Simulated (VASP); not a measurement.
The system is Tc3Ge.

```
Tc Ge
1.0
     0.00000    3.05695    3.05695
     3.05695    0.00000    3.05695
     3.05695    3.05695    0.00000
Tc Ge
3 1
Direct
  0.25000 0.25000 0.25000
  0.75000 0.75000 0.75000
  0.50000 0.50000 0.50000
  0.00000 0.00000 0.00000
```

Base run:

```yaml
Program: VASP 6.6.1
Functional: LDA
Potentials_or_basis: VASP PAW LDA potentials, release 64 (Tc_pv, Ge_d)
Cutoff: 500 eV
k_mesh: 6 × 6 × 6
Occupations: methfessel-paxton, width 0.05 eV
Spin: no spin polarisation
```

Its results: band gap on the k mesh zero (an odd number of electrons rules out a gap without spin polarisation); pressure -10.1 GPa.

After a change of settings the same cell gave: band gap on the k mesh zero (an odd number of electrons rules out a gap without spin polarisation); pressure -6.8 GPa. Which change was it?
A. k mesh from 6 × 6 × 6 to 3 × 3 × 3
B. k mesh from 6 × 6 × 6 to 2 × 2 × 2
C. k mesh from 6 × 6 × 6 to 5 × 5 × 5
D. k mesh from 6 × 6 × 6 to 4 × 4 × 4

B.

Caveats: some runs use coarse meshes; the cell stands under tension (at least some runs).

Time and hardware: 6 timed runs behind this (LDA single point; inputs of 4 atoms) took 11 to 61 s of wall time each (median 27 s), on one MPI rank of Intel Xeon 8259CL. Launch command: `mpirun -np 1 vasp_std > vasp.out`. The hosts were shared, so the times are rough.
